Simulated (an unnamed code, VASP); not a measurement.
# One calculation of BiIr, two programs

The input INCAR:

```
SYSTEM = BiIr
PREC     = Accurate       ! precision mode
ENCUT    = 520            ! plane-wave cutoff, eV
EDIFF    = 1E-7           ! SCF threshold, eV
ISMEAR   = 0              ! smearing method
SIGMA    = 0.05           ! smearing width, eV
LREAL    = .FALSE.        ! projectors in reciprocal space
LASPH    = .TRUE.         ! aspherical terms in the spheres
NELM     = 60             ! most SCF steps
ALGO     = Fast           ! electronic algorithm
ISIF     = 2              ! what is computed and relaxed
LWAVE    = .FALSE.        ! write WAVECAR
LCHARG   = .TRUE.         ! write CHGCAR
GGA      = PE             ! functional
LELF     = .TRUE.         ! ELF
LVHAR    = .TRUE.       
NBANDS   = 19             ! bands
```

KPOINTS

```
Automatic mesh
0
G
  10 10 10
  0 0 0
```

The input POSCAR:

```
BiIr
1.0
   -0.0120088885      2.7857041080      2.8032144779
    2.8117990554      0.0156972520      2.7755083373
    2.8270400049      2.7732389169      0.0004563025
Ir Bi
1 1
Direct
    0.5311425922      0.5026817957      0.4831829015
   -0.0311425922     -0.0026817957      0.0168170985
```

Input for the unnamed code:

```yaml
crystal:
  lattice:
    - [-0.0120088885, 2.785704108, 2.8032144779]
    - [2.8117990554, 0.015697252, 2.7755083373]
    - [2.8270400049, 2.7732389169, 0.0004563025]
  atoms:
    - { symbol: Ir, position: [0.5311425922, 0.5026817957, 0.4831829015] }
    - { symbol: Bi, position: [-0.0311425922, -0.0026817957, 0.0168170985] }
basis:
  ecutwfc: 420
  ecutrho_ratio: 4
kpoints:
  mp_grid: { grid: [10, 10, 10] }
hamiltonian:
  xc: pbe
scf:
  occupations: { method: gaussian, width: 0.05 }
output:
  forces: true
  stress: true
  eigenvalues: true
```

Change from the starting cell: all atoms moved at random (sigma 0.1 Å), cell strained at random (1 %).

Alike in both runs: task single point; functional PBE; k mesh 10 × 10 × 10; occupations gaussian, width 0.05 eV; no spin polarisation.

```csv
,VASP,unnamed code
version,VASP 6.6.1,unnamed code
potentials or method,"VASP PAW PBE potentials, release 64 (Ir, Bi_d)","scalar-relativistic, plane waves, PAW"
plane-wave cutoff (eV),520,420
valence electrons in the cell,24,32
```

```tsv
	VASP	unnamed code	unnamed code less VASP
gap on the k mesh at the Fermi level (eV)	none	none	-
pressure (GPa)	5.5	5.4	-0.11
traceless stress, the component that is largest in VASP (GPa)	4.09	4.04	-0.054
rms of the force components (eV/Å)	0.561	0.552	-0.0094
```

Atom by atom the forces differ by 0.009 eV/Å (rms over components). A gap of «none» marks a metal or a gap that the smearing closes. VASP's potentials hold 24 valence electrons a cell and the unnamed code's 32, so a difference there can come from the potentials and not from the codes.

Spin-orbit coupling is off throughout.

Time and hardware:

|  | unnamed code | VASP |
| --- | --- | --- |
| wall time | 16 s | not given |
| run on | 2 threads | 1 core |
| processor | Arm Neoverse V2 | Intel Xeon 6975P-C (Granite Rapids) |
| launch command | `dft run input.yaml --threads 2 --pin off --max-ram 2662MiB --backend cpu --events-out ev --progress --plain --runs-dir out` | `mpirun -np 1 vasp_std > vasp.out` |

Each time is that of a single run on a host shared with other jobs, which can slow it. A time includes anything else that the run computed. The unnamed code was a development build. These times show the scale of the cost.
